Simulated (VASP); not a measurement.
# InAs (zincblende type) (F-43m) in VASP: single point with PBE

Aim: the single point of InAs (zincblende type) with PBE.

Everything below comes from runs of VASP 6.6.1. Logs are shortened: lines on timing, memory, paths and dates and some standing lists are left out, and cuts for length are marked.

### 1 The cell of the first run

The structure is cubic, space group F-43m (No. 216). The conventional cell has a = 6.187 Å, b = 6.187 Å, c = 6.187 Å, α = 90.00°, β = 90.00°, γ = 90.00°. In (site symmetry -43m) has 4 As at 2.68 Å within 3.5 Å. As (site symmetry -43m) has 4 In at 2.68 Å within 3.5 Å.

### 2 Single point, PBE

Contents of INCAR:

```
PREC = Accurate
ENCUT = 500
EDIFF = 1E-6
ISMEAR = -1
SIGMA = 0.02
LREAL = F
LASPH = T
NELM = 120
ALGO = Normal
ISIF = 2
LWAVE = F
LCHARG = F
GGA = PE
NBANDS = 26
GGA_COMPAT = F
```

Contents of KPOINTS:

```
Automatic mesh
0
Gamma
  6 4 6
```

Contents of POSCAR:

```
InAs
1.0
   -3.0934757628      3.0934757628      0.0000000000
    0.0000000000      0.0000000000      6.1869515255
    3.0934757628      3.0934757628      0.0000000000
In As
2 2
Direct
    0.0000000000      0.0000000000      0.0000000000
    0.5000000000      0.5000000000      0.5000000000
    0.0000000000      0.2500000000      0.5000000000
    0.5000000000      0.7500000000      0.0000000000
```

Potentials or basis: VASP PAW PBE potentials, release 64 (In_d, As).

Run with:

```
$ cat potpaw_PBE.64/In_d/POTCAR potpaw_PBE.64/As/POTCAR > POTCAR
$ mpirun -np 1 vasp_std > vasp.out
```

OUTCAR:

```text
PREC = Accurate
   ENCUT = 500
   EDIFF = 1E-6
   ISMEAR = -1
   LREAL = F
   LASPH = T
   NELM = 120
   ISIF = 2
   GGA = PE

 ion  position               nearest neighbor table
   1  0.000  0.000  0.000-   3 2.68   4 2.68   3 2.68   4 2.68
   2  0.500  0.500  0.500-   3 2.68   4 2.68   4 2.68   3 2.68
   3  0.000  0.250  0.500-   1 2.68   2 2.68   1 2.68   2 2.68
   4  0.500  0.750  0.000-   1 2.68   2 2.68   2 2.68   1 2.68

  LATTYP: Found a simple tetragonal cell.
 ALAT       =     4.3748353786
 C/A-ratio  =     1.4142135624

  Lattice vectors:

 A1 = (   3.0934757628,  -3.0934757628,   0.0000000000)
 A2 = (   3.0934757628,   3.0934757628,   0.0000000000)
 A3 = (   0.0000000000,   0.0000000000,   6.1869515255)

Analysis of symmetry for initial positions (statically):
=====================================================================
 Subroutine PRICEL returns following result:

  LATTYP: Found a face centered cubic cell.
 ALAT       =     6.1869515255

  Lattice vectors:

 A1 = (   3.0934757628,   0.0000000000,   3.0934757627)
 A2 = (   3.0934757628,   3.0934757628,   0.0000000000)
 A3 = (   0.0000000000,   3.0934757628,   3.0934757628)

   2 primitive cells build up your supercell.

 Routine SETGRP: Setting up the symmetry group for a
 simple tetragonal supercell.

 Subroutine GETGRP returns: Found  8 space group operations
 (whereof  8 operations were pure point group operations)
 out of a pool of 16 trial point group operations.

The static configuration has the point symmetry D_2d.

Analysis of symmetry for dynamics (positions and initial velocities):
=====================================================================
 Subroutine PRICEL returns following result:

  LATTYP: Found a face centered cubic cell.
 ALAT       =     6.1869515255

  Lattice vectors:

 A1 = (   3.0934757628,   0.0000000000,   3.0934757627)
 A2 = (   3.0934757628,   3.0934757628,   0.0000000000)
 A3 = (   0.0000000000,   3.0934757628,   3.0934757628)

   2 primitive cells build up your supercell.

 Routine SETGRP: Setting up the symmetry group for a
 simple tetragonal supercell.

 Subroutine GETGRP returns: Found  8 space group operations
 (whereof  8 operations were pure point group operations)
 out of a pool of 16 trial point group operations.

The dynamic configuration has the point symmetry D_2d.

 Subroutine INISYM returns: Found  8 space group operations
 (whereof  8 operations are pure point group operations),
 and found     2 'primitive' translations

----------------------------------------------------------------------------------------

                                     Primitive cell

  volume of cell :      59.2066

  direct lattice vectors                    reciprocal lattice vectors
     3.093475763  0.000000000  3.093475763     0.161630489 -0.161630489  0.161630489
     3.093475763  3.093475763  0.000000000     0.161630489  0.161630489 -0.161630489
     0.000000000  3.093475763  3.093475763    -0.161630489  0.161630489  0.161630489

  length of vectors
     4.374835379  4.374835379  4.374835379     0.279952219  0.279952219  0.279952219

  position of ions in fractional coordinates (direct lattice)
     0.000000000  0.000000000  0.000000000
     0.250000000  0.250000000  0.250000000

  ion indices of the primitive-cell ions
   primitive index   ion index
                 1           1
                 2           3

----------------------------------------------------------------------------------------

 KPOINTS: Automatic mesh

Automatic generation of k-mesh.
 Grid dimensions read from file:
 generate k-points for:    6    4    6

 Generating k-lattice:

  Cartesian coordinates                     Fractional coordinates (reciprocal lattice)
    -0.026938415  0.026938415  0.000000000     0.166666667  0.000000000  0.000000000
     0.000000000  0.000000000  0.040407622     0.000000000  0.250000000  0.000000000
     0.026938415  0.026938415  0.000000000     0.000000000  0.000000000  0.166666667

  Length of vectors
     0.038096672  0.040407622  0.038096672

  Shift w.r.t. Gamma in fractional coordinates (k-lattice)
     0.000000000  0.000000000  0.000000000

 Subroutine IBZKPT returns following result:
 ===========================================

 Found     30 irreducible k-points:

 Following reciprocal coordinates:
            Coordinates               Weight
  0.000000  0.000000  0.000000      1.000000
  0.166667  0.000000  0.000000      4.000000
  0.333333  0.000000  0.000000      4.000000
  0.500000  0.000000  0.000000      2.000000
  0.000000  0.250000  0.000000      2.000000
  0.166667  0.250000  0.000000      8.000000
[... 16 lines left out ...]
  0.500000  0.000000  0.333333      4.000000
  0.333333  0.250000  0.333333      8.000000
 [... further k-points ...]
   k-points           NKPTS =     30   k-points in BZ     NKDIM =     30   number of bands    NBANDS=     26
   number of dos      NEDOS =    301   number of ions     NIONS =      4
   total plane-waves  NPLWV =  49152
   dimension x,y,z NGX =    32 NGY =   48 NGZ =   32
   dimension x,y,z NGXF=    64 NGYF=   96 NGZF=   64
   ions per type =               2   2
   NGX,Y,Z   is equivalent  to a cutoff of  12.16, 12.90, 12.16 a.u.
   NGXF,Y,Z  is equivalent  to a cutoff of  24.32, 25.80, 24.32 a.u.
 SYSTEM =  unknown system
   PREC   = accura    normal or accurate (medium, high low for compatibility)
   ISTART =      0    job   : 0-new  1-cont  2-samecut
   ICHARG =      2    charge: 1-file 2-atom 10-const
   ISPIN  =      1    spin polarized calculation?
   LNONCOLLINEAR =      F non collinear calculations
   LSORBIT =      F    spin-orbit coupling
   LASPH  =      T    aspherical Exc in radial PAW
   ENCUT  =  500.0 eV  36.75 Ry    6.06 a.u.   7.98 11.28  7.98*2*pi/ulx,y,z
   NELM   =    120;   NELMIN=  2; NELMDL= -5     # of ELM steps
   EDIFF  = 0.1E-05   stopping-criterion for ELM
   LREAL  =      F    real-space projection
   EDIFFG = 0.1E-04   stopping-criterion for IOM
   NSW    =      0    number of steps for IOM
   IBRION =     -1    ionic relax: 0-MD 1-quasi-New 2-CG
   NFREE  =      0    steps in history (QN), initial steepest desc. (CG)
   ISIF   =      2    stress and relaxation
   ISYM   =      2    0-nonsym 1-usesym 2-fastsym
   POTIM  = 0.5000    time-step for ionic-motion
   TEBEG  =    0.0;   TEEND  =   0.0 temperature during run
   PSTRESS=    0.0 pullay stress
   NELECT =      36.0000    total number of electrons
   NUPDOWN=      -1.0000    fix difference up-down
   EMIN   =  10.00;   EMAX   =-10.00  energy-range for DOS
   EFERMI =   0.00;   METHOD = LEGACY
   ISMEAR =    -1;   SIGMA  =   0.02  broadening in eV -4-tet -1-fermi 0-gaus
   EFERMI_NEDOS =   21; number of points for ismear=-14 and -15
   IALGO  =     38    algorithm
   IMIX   =      4    mixing-type and parameters
     AMIX     =   0.40;   BMIX     =  1.00
     AMIX_MAG =   1.60;   BMIX_MAG =  1.00
  volume/ion in A,a.u.               =      29.60       199.77
  Fermi-wavevector in a.u.,A,eV,Ry     =   1.100801  2.080213 16.487045  1.211764
  Thomas-Fermi vector in A             =   2.237218
   LORBIT       =      0    0 simple, 1 ext, 2 COOP (PROOUT), +10 PAW based schemes
   GGA     = PE    functional components
   LHFCALC =     F    Hartree Fock is set to
   AEXX    =    0.0000 exact exchange contribution
   IVDW    =     0    specifies the selected vdW correction
   LEPSILON=     F    determine dielectric tensor
   LRPA    =     F    only Hartree local field effects (RPA)
 non-spin polarized calculation
  energy-cutoff  :      500.00
  volume of cell :      118.41
 maximum number of plane-waves:      3048
 NGX is ok and might be reduce to    32

 number of electron      35.9999971 magnetization

 Free energy of the ion-electron system (eV)
  ---------------------------------------------------
  ext. energy  EPLUGINS =         0.00000000
  ---------------------------------------------------
  free energy    TOTEN  =       -15.42778246 eV

  energy without entropy =      -15.42722185  energy(sigma->0) =      -15.42750216

 E-fermi :   3.8553     XC(G=0):  -8.7947

 val. band max:        3.8413794027   @ k =   0.0000   0.0000   0.0000
 cond. band min:       4.6514460367   @ k =   0.5000   0.5000   0.0000
 fundamental gap:      0.8100666340
 Fermi energy:         3.8553052386

 k-point     1 :       0.0000    0.0000    0.0000
  band No.  band energies     occupation
      1     -10.5689      2.00000
      2     -10.4279      2.00000
      3     -10.4279      2.00000
      4     -10.4273      2.00000
      5     -10.3646      2.00000
      6     -10.3646      2.00000
[... 18 lines left out ...]
     25      11.1158      0.00000
     26      12.6060      0.00000

 k-point     2 :       0.1667    0.0000    0.0000
  band No.  band energies     occupation
      1     -10.5604      2.00000
      2     -10.4459      2.00000
      3     -10.4234      2.00000
      4     -10.4200      2.00000
      5     -10.3743      2.00000
      6     -10.3686      2.00000
[... 18 lines left out ...]
     25      11.3945      0.00000
     26      11.7067      0.00000

 k-point     3 :       0.3333    0.0000    0.0000
  band No.  band energies     occupation
      1     -10.5420      2.00000
      2     -10.4844      2.00000
      3     -10.4115      2.00000
      4     -10.4067      2.00000
      5     -10.3890      2.00000
      6     -10.3798      2.00000
[... 18 lines left out ...]
     25      10.3198      0.00000
     26      10.3794      0.00000

 k-point     4 :       0.5000    0.0000    0.0000
  band No.  band energies     occupation
      1     -10.5186      2.00000
      2     -10.5186      2.00000
      3     -10.3979      2.00000
      4     -10.3979      2.00000
      5     -10.3955      2.00000
      6     -10.3955      2.00000
[... 18 lines left out ...]
     25       9.1809      0.00000
     26       9.1809      0.00000
[... 496 lines left out ...]
      1     -10.5552      2.00000
      2     -10.5382      2.00000
      3     -10.3823      2.00000
      4     -10.3808      2.00000
      5     -10.3803      2.00000
      6     -10.3685      2.00000
[... 18 lines left out ...]
     25      10.9995      0.00000
     26      11.0048      0.00000

 k-point    23 :       0.5000    0.0000    0.3333
  band No.  band energies     occupation
      1     -10.5574      2.00000
      2     -10.5574      2.00000
      3     -10.3740      2.00000
      4     -10.3740      2.00000
      5     -10.3704      2.00000
      6     -10.3704      2.00000
[... 18 lines left out ...]
     25      11.9926      0.00000
     26      11.9928      0.00000

 k-point    24 :       0.3333    0.2500    0.3333
  band No.  band energies     occupation
      1     -10.5472      2.00000
      2     -10.5337      2.00000
      3     -10.3896      2.00000
      4     -10.3861      2.00000
      5     -10.3823      2.00000
      6     -10.3757      2.00000
[... 18 lines left out ...]
     25      10.7999      0.00000
     26      10.9230      0.00000

 [... further k-points ...]

------------------------ aborting loop because EDIFF is reached ----------------------------------------

  FORCE on cell =-STRESS in cart. coord.  units (eV):
  Direction    XX          YY          ZZ          XY          YZ          ZX
  --------------------------------------------------------------------------------------
  -------------------------------------------------------------------------------------
  Total        0.0850557      0.0850557     -0.0056725      0.0000000      0.0000000      0.0000000
  in kB        1.1508365      1.1508365     -0.0767515      0.0000000      0.0000000      0.0000000
  external PRESSURE =       0.7416405 kB  Pullay stress =       0.0000000 kB

 VOLUME and BASIS-vectors are now :
 -----------------------------------------------------------------------------
  energy-cutoff  :      500.00
  volume of cell :      118.41
      direct lattice vectors                 reciprocal lattice vectors
    -3.093475763  3.093475763  0.000000000    -0.161630489  0.161630489  0.000000000
     0.000000000  0.000000000  6.186951525     0.000000000  0.000000000  0.161630489
     3.093475763  3.093475763  0.000000000     0.161630489  0.161630489  0.000000000

 POSITION                                       TOTAL-FORCE (eV/Angst)
 -----------------------------------------------------------------------------------
      0.00000      0.00000      0.00000        -0.000000      0.000000      0.000000
      0.00000      3.09348      3.09348         0.000000     -0.000000      0.000000
      1.54674      1.54674      1.54674         0.000000     -0.000000      0.000000
     -1.54674      1.54674      4.64021         0.000000     -0.000000      0.000000
 -----------------------------------------------------------------------------------
    total drift:                               -0.000000     -0.000000      0.000000

  FREE ENERGIE OF THE ION-ELECTRON SYSTEM (eV)
  ---------------------------------------------------
  free  energy   TOTEN  =       -15.4277824582 eV

  energy  without entropy=      -15.4272218536  energy(sigma->0) =      -15.42750216
```

It took 1.7 min on 1 thread of Intel Xeon 8481C, shared host; peak memory 0.25 GiB.

What came out:

| Quantity | Value |
| --- | --- |
| Free energy | -15.4278 eV |
| Pressure | 0.1 GPa |
| Band gap on the k mesh | zero (filled and empty bands touch) |

Levels at points of the mesh, in eV from the Fermi level:
```csv
k point,band 16,band 17,band 18,band 19,band 20,band 21
"(0.00, 0.00, 0.00)",-0.56,-0.02,-0.01,-0.01,1.64,2.03
"(0.50, 0.00, 0.00)",-2.58,-0.95,-0.95,2.41,2.41,4.89
"(0.00, 0.50, 0.00)",-1.30,-1.30,-1.30,2.28,2.28,2.58
"(0.50, 0.50, 0.00)",-0.91,-0.91,-0.91,0.80,0.80,4.62
"(0.50, 0.00, 0.50)",-2.12,-2.12,-2.12,1.64,1.64,2.03
"(0.50, 0.50, 0.50)",-2.69,-2.60,-2.60,3.90,3.90,4.25
```

Caveat: semilocal functionals underestimate gaps, and a narrow one can read as zero; spin-orbit coupling is left out, which moves the levels of the heavy elements.

The gap in the log of VASP goes by the Fermi energy; the results here count the filled bands.